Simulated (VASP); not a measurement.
# BaZrO3 (Pm-3m) in VASP: single point with PBE

Aim: the single point of BaZrO3 with PBE.

Program: VASP 6.6.1. These are calculated values, not measurements. Logs are shortened: lines on timing, memory, paths and dates and some standing lists are left out, and cuts for length are marked.

**1. The cell of the first run**

It takes space group Pm-3m (No. 221, cubic). Conventional cell: a = 4.212 Å, b = 4.212 Å, c = 4.212 Å, α = 90.00°, β = 90.00°, γ = 90.00°. Ba (site symmetry m-3m) has 12 O at 2.98 Å and 8 Zr at 3.65 Å within 3.9 Å. Within 2.8 Å of Zr (site symmetry m-3m) lie 6 O at 2.11 Å. Within 2.8 Å of O (site symmetry 4/mmm) lie 2 Zr at 2.11 Å.

**2. Single point, PBE**

INCAR

```
SYSTEM = BaZrO3
PREC     = Accurate       ! precision mode
ENCUT    = 600            ! plane-wave cutoff, eV
EDIFF    = 1E-6           ! SCF threshold, eV
ISMEAR   = 0              ! smearing method
SIGMA    = 0.1            ! smearing width, eV
LREAL    = .False.        ! projectors in reciprocal space
LASPH    = .True.         ! aspherical terms in the spheres
NELM     = 120            ! most SCF steps
ALGO     = Normal         ! electronic algorithm
ISIF     = 2              ! what is computed and relaxed
LWAVE    = .False.        ! write WAVECAR
LCHARG   = .False.        ! write CHGCAR
GGA      = PE             ! functional
NBANDS   = 28             ! bands
GGA_COMPAT= .False.
```

KPOINTS

```
Automatic mesh
0
Gamma
  4 4 4
  0 0 0
```

POSCAR

```
BaZrO3
1.0
    4.2123870800      0.0000000000      0.0000000000
    0.0000000000      4.2123870800      0.0000000000
    0.0000000000      0.0000000000      4.2123870800
Ba Zr O
1 1 3
Direct
    0.0000000000      0.0000000000      0.0000000000
    0.5000000000      0.5000000000      0.5000000000
    0.5000000000      0.0000000000      0.5000000000
    0.5000000000      0.5000000000      0.0000000000
    0.0000000000      0.5000000000      0.5000000000
```

Potentials or basis: VASP PAW PBE potentials, release 64 (Ba_sv, Zr_sv, O).

Launch:

```sh
> cat potpaw_PBE.64/Ba_sv/POTCAR potpaw_PBE.64/Zr_sv/POTCAR potpaw_PBE.64/O/POTCAR > POTCAR
> mpirun -np 1 vasp_std > vasp.out
```

OUTCAR:

```text
SYSTEM = BaZrO3
   PREC = Accurate
   ENCUT = 600
   EDIFF = 1E-6
   ISMEAR = 0
   LREAL = .False.
   LASPH = .True.
   NELM = 120
   ISIF = 2
   GGA = PE

 ion  position               nearest neighbor table
   1  0.000  0.000  0.000-   3 2.98   4 2.98   5 2.98   3 2.98   5 2.98   4 2.98   5 2.98   5 2.98
                             3 2.98   4 2.98   3 2.98   4 2.98   2 3.65   2 3.65   2 3.65   2 3.65
   2  0.500  0.500  0.500-   3 2.11   4 2.11   5 2.11   4 2.11   3 2.11   5 2.11   1 3.65   1 3.65
                             1 3.65   1 3.65   1 3.65   1 3.65   1 3.65   1 3.65
   3  0.500  0.000  0.500-   2 2.11   2 2.11   1 2.98   1 2.98   1 2.98   1 2.98
   4  0.500  0.500  0.000-   2 2.11   2 2.11   1 2.98   1 2.98   1 2.98   1 2.98
   5  0.000  0.500  0.500-   2 2.11   2 2.11   1 2.98   1 2.98   1 2.98   1 2.98

  LATTYP: Found a simple cubic cell.
 ALAT       =     4.2123870800

  Lattice vectors:

 A1 = (   4.2123870800,   0.0000000000,   0.0000000000)
 A2 = (   0.0000000000,   4.2123870800,   0.0000000000)
 A3 = (   0.0000000000,   0.0000000000,   4.2123870800)

Analysis of symmetry for initial positions (statically):
=====================================================================
 Subroutine PRICEL returns:
 Original cell was already a primitive cell.

 Routine SETGRP: Setting up the symmetry group for a
 simple cubic supercell.

 Subroutine GETGRP returns: Found 48 space group operations
 (whereof 48 operations were pure point group operations)
 out of a pool of 48 trial point group operations.

The static configuration has the point symmetry O_h .

Analysis of symmetry for dynamics (positions and initial velocities):
=====================================================================
 Subroutine PRICEL returns:
 Original cell was already a primitive cell.

 Routine SETGRP: Setting up the symmetry group for a
 simple cubic supercell.

 Subroutine GETGRP returns: Found 48 space group operations
 (whereof 48 operations were pure point group operations)
 out of a pool of 48 trial point group operations.

The dynamic configuration has the point symmetry O_h .

 Subroutine INISYM returns: Found 48 space group operations
 (whereof 48 operations are pure point group operations),
 and found     1 'primitive' translations

----------------------------------------------------------------------------------------

                                     Primitive cell

  volume of cell :      74.7455

  direct lattice vectors                    reciprocal lattice vectors
     4.212387080  0.000000000  0.000000000     0.237395088  0.000000000  0.000000000
     0.000000000  4.212387080  0.000000000     0.000000000  0.237395088  0.000000000
     0.000000000  0.000000000  4.212387080     0.000000000  0.000000000  0.237395088

  length of vectors
     4.212387080  4.212387080  4.212387080     0.237395088  0.237395088  0.237395088

  position of ions in fractional coordinates (direct lattice)
     0.000000000  0.000000000  0.000000000
     0.500000000  0.500000000  0.500000000
     0.500000000  0.000000000  0.500000000
     0.500000000  0.500000000  0.000000000
     0.000000000  0.500000000  0.500000000

  ion indices of the primitive-cell ions
   primitive index   ion index
                 1           1
                 2           2
                 3           3
                 4           4
                 5           5

----------------------------------------------------------------------------------------

 KPOINTS: Automatic mesh

Automatic generation of k-mesh.
 Grid dimensions read from file:
 generate k-points for:    4    4    4

 Generating k-lattice:

  Cartesian coordinates                     Fractional coordinates (reciprocal lattice)
     0.059348772  0.000000000  0.000000000     0.250000000  0.000000000  0.000000000
     0.000000000  0.059348772  0.000000000     0.000000000  0.250000000  0.000000000
     0.000000000  0.000000000  0.059348772     0.000000000  0.000000000  0.250000000

  Length of vectors
     0.059348772  0.059348772  0.059348772

  Shift w.r.t. Gamma in fractional coordinates (k-lattice)
     0.000000000  0.000000000  0.000000000

 Subroutine IBZKPT returns following result:
 ===========================================

 Found     10 irreducible k-points:

 Following reciprocal coordinates:
            Coordinates               Weight
  0.000000  0.000000  0.000000      1.000000
  0.250000  0.000000  0.000000      6.000000
  0.500000  0.000000  0.000000      3.000000
  0.250000  0.250000  0.000000     12.000000
  0.500000  0.250000  0.000000     12.000000
  0.500000  0.500000  0.000000      3.000000
  0.250000  0.250000  0.250000      8.000000
  0.500000  0.250000  0.250000     12.000000
  0.500000  0.500000  0.250000      6.000000
  0.500000  0.500000  0.500000      1.000000
   k-points           NKPTS =     10   k-points in BZ     NKDIM =     10   number of bands    NBANDS=     28
   number of dos      NEDOS =    301   number of ions     NIONS =      5
   total plane-waves  NPLWV =  46656
   dimension x,y,z NGX =    36 NGY =   36 NGZ =   36
   dimension x,y,z NGXF=    72 NGYF=   72 NGZF=   72
   ions per type =               1   1   3
   NGX,Y,Z   is equivalent  to a cutoff of  14.21, 14.21, 14.21 a.u.
   NGXF,Y,Z  is equivalent  to a cutoff of  28.42, 28.42, 28.42 a.u.
 SYSTEM =  BaZrO3
   PREC   = accura    normal or accurate (medium, high low for compatibility)
   ISTART =      0    job   : 0-new  1-cont  2-samecut
   ICHARG =      2    charge: 1-file 2-atom 10-const
   ISPIN  =      1    spin polarized calculation?
   LNONCOLLINEAR =      F non collinear calculations
   LSORBIT =      F    spin-orbit coupling
   LASPH  =      T    aspherical Exc in radial PAW
   ENCUT  =  600.0 eV  44.10 Ry    6.64 a.u.   8.41  8.41  8.41*2*pi/ulx,y,z
   NELM   =    120;   NELMIN=  2; NELMDL= -5     # of ELM steps
   EDIFF  = 0.1E-05   stopping-criterion for ELM
   LREAL  =      F    real-space projection
   EDIFFG = 0.1E-04   stopping-criterion for IOM
   NSW    =      0    number of steps for IOM
   IBRION =     -1    ionic relax: 0-MD 1-quasi-New 2-CG
   NFREE  =      0    steps in history (QN), initial steepest desc. (CG)
   ISIF   =      2    stress and relaxation
   ISYM   =      2    0-nonsym 1-usesym 2-fastsym
   POTIM  = 0.5000    time-step for ionic-motion
   TEBEG  =    0.0;   TEEND  =   0.0 temperature during run
   PSTRESS=    0.0 pullay stress
   NELECT =      40.0000    total number of electrons
   NUPDOWN=      -1.0000    fix difference up-down
   EMIN   =  10.00;   EMAX   =-10.00  energy-range for DOS
   EFERMI =   0.00;   METHOD = LEGACY
   ISMEAR =     0;   SIGMA  =   0.10  broadening in eV -4-tet -1-fermi 0-gaus
   EFERMI_NEDOS =   21; number of points for ismear=-14 and -15
   IALGO  =     38    algorithm
   IMIX   =      4    mixing-type and parameters
     AMIX     =   0.40;   BMIX     =  1.00
     AMIX_MAG =   1.60;   BMIX_MAG =  1.00
  volume/ion in A,a.u.               =      14.95       100.88
  Fermi-wavevector in a.u.,A,eV,Ry     =   1.329127  2.511686 24.035769  1.766579
  Thomas-Fermi vector in A             =   2.458313
   LORBIT       =      0    0 simple, 1 ext, 2 COOP (PROOUT), +10 PAW based schemes
   GGA     = PE    functional components
   LHFCALC =     F    Hartree Fock is set to
   AEXX    =    0.0000 exact exchange contribution
   IVDW    =     0    specifies the selected vdW correction
   LEPSILON=     F    determine dielectric tensor
   LRPA    =     F    only Hartree local field effects (RPA)
 non-spin polarized calculation
 Gauss-broadening in eV      SIGMA  =   0.10
  energy-cutoff  :      600.00
  volume of cell :       74.75
 maximum number of plane-waves:      2517
 NGX is ok and might be reduce to    36
   NGX = 17   NGY = 17   NGZ = 17

 number of electron      40.0000018 magnetization

 Free energy of the ion-electron system (eV)
  ---------------------------------------------------
  ext. energy  EPLUGINS =         0.00000000
  ---------------------------------------------------
  free energy    TOTEN  =       -41.71161653 eV

  energy without entropy =      -41.71161653  energy(sigma->0) =      -41.71161653

 E-fermi :   4.2192     XC(G=0): -10.6953

 val. band max:        3.6840554306   @ k =   0.5000   0.5000   0.5000
 cond. band min:       6.8348920448   @ k =   0.0000   0.0000   0.0000
 fundamental gap:      3.1508366142
 Fermi energy:         4.2192296940

 k-point     1 :       0.0000    0.0000    0.0000
  band No.  band energies     occupation
      1     -43.4393      2.00000
      2     -21.6790      2.00000
      3     -21.5797      2.00000
      4     -21.5797      2.00000
      5     -21.5797      2.00000
      6     -12.6615      2.00000
[... 20 lines left out ...]
     27      10.9659      0.00000
     28      10.9659      0.00000

 k-point     2 :       0.2500    0.0000    0.0000
  band No.  band energies     occupation
      1     -43.4378      2.00000
      2     -21.8299      2.00000
      3     -21.5765      2.00000
      4     -21.5765      2.00000
      5     -21.5174      2.00000
      6     -12.7068      2.00000
[... 20 lines left out ...]
     27      10.9654      0.00000
     28      11.4982      0.00000

 k-point     3 :       0.5000    0.0000    0.0000
  band No.  band energies     occupation
      1     -43.4362      2.00000
      2     -21.9484      2.00000
      3     -21.5733      2.00000
      4     -21.5733      2.00000
      5     -21.4818      2.00000
      6     -12.8149      2.00000
[... 20 lines left out ...]
     27      10.9439      0.00000
     28      12.1029      0.00000

 k-point     4 :       0.2500    0.2500    0.0000
  band No.  band energies     occupation
      1     -43.4362      2.00000
      2     -21.8201      2.00000
      3     -21.6949      2.00000
      4     -21.5735      2.00000
      5     -21.5030      2.00000
      6     -12.5944      2.00000
[... 144 lines left out ...]
     27      11.2259      0.00000
     28      12.3577      0.00000

 k-point     9 :       0.5000    0.5000    0.2500
  band No.  band energies     occupation
      1     -43.4317      2.00000
      2     -21.8007      2.00000
      3     -21.8007      2.00000
      4     -21.6849      2.00000
      5     -21.5756      2.00000
      6     -12.0148      2.00000
[... 20 lines left out ...]
     27      11.7083      0.00000
     28      12.9683      0.00000

 k-point    10 :       0.5000    0.5000    0.5000
  band No.  band energies     occupation
      1     -43.4302      2.00000
      2     -21.7963      2.00000
      3     -21.7963      2.00000
      4     -21.7963      2.00000
      5     -21.5588      2.00000
      6     -11.4906      2.00000
[... 20 lines left out ...]
     27      12.7281      0.00000
     28      12.7281      0.00000

------------------------ aborting loop because EDIFF is reached ----------------------------------------

  FORCE on cell =-STRESS in cart. coord.  units (eV):
  Direction    XX          YY          ZZ          XY          YZ          ZX
  --------------------------------------------------------------------------------------
  -------------------------------------------------------------------------------------
  Total        1.1495770      1.1495770      1.1495770     -0.0000000     -0.0000000      0.0000000
  in kB       24.6413115     24.6413115     24.6413115     -0.0000000     -0.0000000      0.0000000
  external PRESSURE =      24.6413115 kB  Pullay stress =       0.0000000 kB

 VOLUME and BASIS-vectors are now :
 -----------------------------------------------------------------------------
  energy-cutoff  :      600.00
  volume of cell :       74.75
      direct lattice vectors                 reciprocal lattice vectors
     4.212387080  0.000000000  0.000000000     0.237395088  0.000000000  0.000000000
     0.000000000  4.212387080  0.000000000     0.000000000  0.237395088  0.000000000
     0.000000000  0.000000000  4.212387080     0.000000000  0.000000000  0.237395088

 POSITION                                       TOTAL-FORCE (eV/Angst)
 -----------------------------------------------------------------------------------
      0.00000      0.00000      0.00000         0.000000      0.000000      0.000000
      2.10619      2.10619      2.10619         0.000000      0.000000      0.000000
      2.10619      0.00000      2.10619         0.000000      0.000000      0.000000
      2.10619      2.10619      0.00000         0.000000      0.000000      0.000000
      0.00000      2.10619      2.10619         0.000000      0.000000      0.000000
 -----------------------------------------------------------------------------------
    total drift:                                0.000000      0.000000      0.000000

  FREE ENERGIE OF THE ION-ELECTRON SYSTEM (eV)
  ---------------------------------------------------
  free  energy   TOTEN  =       -41.7116165264 eV

  energy  without entropy=      -41.7116165264  energy(sigma->0) =      -41.71161653
```

Run time: 50 s. Hardware: 1 thread of Intel Xeon 8481C, shared host; peak memory 0.21 GiB.

Results:

- Free energy: -41.7116 eV
- Pressure: 2.5 GPa
- Band gap on the k mesh: 3.15 eV (least direct gap 3.39 eV)

Levels at points of the mesh, in eV from the valence-band top:
```csv
k point,band 17,band 18,band 19,band 20,band 21,band 22,band 23,band 24
"(0.00, 0.00, 0.00)",-0.96,-0.24,-0.24,-0.24,3.15,3.15,3.15,4.63
"(0.50, 0.00, 0.00)",-1.71,-1.64,-0.48,-0.48,3.58,5.61,5.61,6.38
"(0.50, 0.50, 0.00)",-0.93,-0.93,-0.83,-0.08,5.58,5.58,6.36,6.40
"(0.50, 0.50, 0.50)",-2.53,0.00,0.00,0.00,5.92,5.92,5.92,6.86
```

Caveat: spin-orbit coupling is left out, which moves the levels of the heavy elements.
